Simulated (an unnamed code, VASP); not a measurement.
**One calculation of YN, two programs**

The input INCAR:

```
AGGAC    = 1.0          
AGGAX    = 1.0          
ALDAC    = 0.0          
ALDAX    = 1.0          
ALGO     = Normal         # electronic algorithm
EDIFF    = 1E-6           # SCF threshold, eV
ENCUT    = 600            # plane-wave cutoff, eV
GGA      = B5             # functional
GGA_COMPAT= False        
ISIF     = 2              # what is computed and relaxed
ISMEAR   = -1             # smearing method
LASPH    = True           # aspherical terms in the spheres
LCHARG   = False          # write CHGCAR
LREAL    = False          # projectors in reciprocal space
LWAVE    = False          # write WAVECAR
NBANDS   = 15             # bands
NELM     = 120            # most SCF steps
PREC     = Accurate       # precision mode
SIGMA    = 0.05           # smearing width, eV
```

The input KPOINTS:

```
k-points
0
Gamma
  5 5 5
```

Contents of POSCAR:

```
YN
1.0
    0.0000000000      2.4385000000      2.4385000000
    2.4385000000      0.0000000000      2.4385000000
    2.4385000000      2.4385000000      0.0000000000
Y N
1 1
Direct
    0.0000000000      0.0000000000      0.0000000000
    0.5000000000      0.5000000000      0.5000000000
```

Contents of input.yaml:

```yaml
crystal:
  lattice:
    - [0.0, 2.4385, 2.4385]
    - [2.4385, 0.0, 2.4385]
    - [2.4385, 2.4385, 0.0]
  atoms:
    - { symbol: "Y", position: [0.0, 0.0, 0.0] }
    - { symbol: "N", position: [0.5, 0.5, 0.5] }
hamiltonian:
  xc: blyp
  pseudopotentials: { kind: paw }
kpoints:
  mp_grid: { grid: [5, 5, 5] }
scf:
  occupations: { method: fermi_dirac, width: 0.05 }
  n_extra_bands: 6
output:
  forces: true
  stress: true
  eigenvalues: true
  dos: { projected: true, de: 0.05, nscf_kmesh: { grid: [8, 8, 8] } }
  write_density: true
  write_potential: true
  elf: true
  volumetric_format: npy
```

Alike in both runs: functional BLYP; k mesh 5 × 5 × 5; occupations fermi-dirac, width 0.05 eV; no spin polarisation.

```csv
,VASP,unnamed code
version,VASP 6.6.1,unnamed code
potentials or method,"VASP PAW PBE potentials, release 64 (Y_sv, N)",unnamed-code PAW
plane-wave cutoff (eV),600,420
valence electrons in the cell,16,16
task,single point,projected density of states
```

```csv
,VASP,unnamed code,unnamed code less VASP
gap on the k mesh at the Fermi level (eV),0.48,0.49,+0.011
least direct gap on the mesh (eV),0.90,0.91,+0.015
pressure (GPa),8.2,8.2,+0.04
```

VASP's potentials were made for PBE, not for BLYP. With one functional, cell and mesh, what is left measures potentials, basis and numerics.

The k mesh is coarse, so the values compare programs but aren't converged. Noted on the unnamed code's run: odd divisions of the mesh miss points on the zone boundary, where band edges often lie, so the gap on the mesh can be too wide.

How long it took:

- unnamed code: 1.2 s of wall time on 1 thread of an Intel Xeon at 2.3 GHz, started by `dft run input.yaml --threads 1 --pin off --max-ram 3584MiB --backend cpu --events-out ev --progress --plain --runs-dir out`.

Each time is that of a single run on a host shared with other jobs, which can slow it. A time includes anything else that the run computed. The unnamed code was a development build. These times show the scale of the cost.
